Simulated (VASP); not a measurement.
Crystal: Ge3P5.

```
Ge P
1.0
     3.52500    2.03516    3.49333
    -3.52500    2.03516    3.49333
     0.00000   -4.07032    3.49333
Ge P
3 5
Direct
  0.77300 0.27300 0.27300
  0.27300 0.77300 0.27300
  0.27300 0.27300 0.77300
  0.72700 0.72700 0.22700
  0.22700 0.22700 0.22700
  0.77300 0.77300 0.77300
  0.72700 0.22700 0.72700
  0.22700 0.72700 0.72700
```

```yaml
Program: VASP 6.6.1
Task: relaxation of cell and atoms
Functional: PBE
Potentials_or_basis: VASP PAW PBE potentials, release 64 (Ge_d, P)
Cutoff: 600 eV
k_mesh: 3 × 3 × 3
Occupations: gaussian, width 0.2 eV
Spin: no spin polarisation
```

At the start: pressure -1.3 GPa; volume 18.80 Å³/atom.

Where does the relaxation end?

Over 14 steps the energy falls by 65.4 meV/atom and the volume is 18.01 Å³/atom (-4.2 %); space group R3m (No. 160, to 0.1 Å) before and after.

The path:
| step | energy change (eV) | largest force (eV/Å) | pressure (GPa) | volume (Å³) |
| --- | --- | --- | --- | --- |
| 1 | 0.0000 | 1.9003 | -1.31 | 150.37 |
| 2 | -0.4171 | 0.5501 | 0.99 | 146.94 |
| 3 | -0.4347 | 0.4953 | 1.68 | 146.09 |
| 4 | -0.4884 | 0.1492 | -1.02 | 149.83 |
| 5 | -0.4885 | 0.1658 | -0.88 | 149.62 |
| 6 | -0.5028 | 0.1295 | -0.35 | 148.05 |
| 7 | -0.5050 | 0.1939 | 0.19 | 146.73 |
| 8 | -0.5053 | 0.1756 | 0.11 | 147.04 |
| 9 | -0.5125 | 0.0873 | -0.16 | 146.52 |
| 10 | -0.5155 | 0.1628 | -0.49 | 145.72 |
| 11 | -0.5199 | 0.1344 | -0.11 | 144.56 |
| 12 | -0.5211 | 0.1115 | 0.25 | 143.52 |
| 13 | -0.5226 | 0.0831 | 0.08 | 143.78 |
| 14 | -0.5230 | 0.0542 | -0.10 | 144.06 |

Final structure:
```yaml
crystal:
  lattice:
    - [3.60127, 2.07920, 3.20665]
    - [-3.60127, 2.07920, 3.20665]
    - [0.00000, -4.15839, 3.20665]
  atoms:
    - { symbol: Ge, position: [0.76748, 0.26572, 0.26572] }
    - { symbol: Ge, position: [0.26572, 0.76748, 0.26572] }
    - { symbol: Ge, position: [0.26572, 0.26572, 0.76748] }
    - { symbol: P, position: [0.73581, 0.73581, 0.21148] }
    - { symbol: P, position: [0.23493, 0.23493, 0.23493] }
    - { symbol: P, position: [0.78305, 0.78305, 0.78305] }
    - { symbol: P, position: [0.73581, 0.21148, 0.73581] }
    - { symbol: P, position: [0.21148, 0.73581, 0.73581] }
```

Caveat: the k points lie up to 0.40 Å⁻¹ apart in the final cell, too coarse for converged energies and pressures of a metal; an odd number of electrons without spin polarisation forces a metal; a magnetic or distorted state may lie lower; the relaxation stopped at a loose force limit of 0.08 eV/Å, so its end isn't a converged minimum.

The PBE cell relaxation behind this (8 atoms in its input) took 6.3 min on one MPI rank of Intel Xeon 6975P-C (Granite Rapids). Launch command: `mpirun -np 1 vasp_std > vasp.out`. The host was shared, so the time is rough.
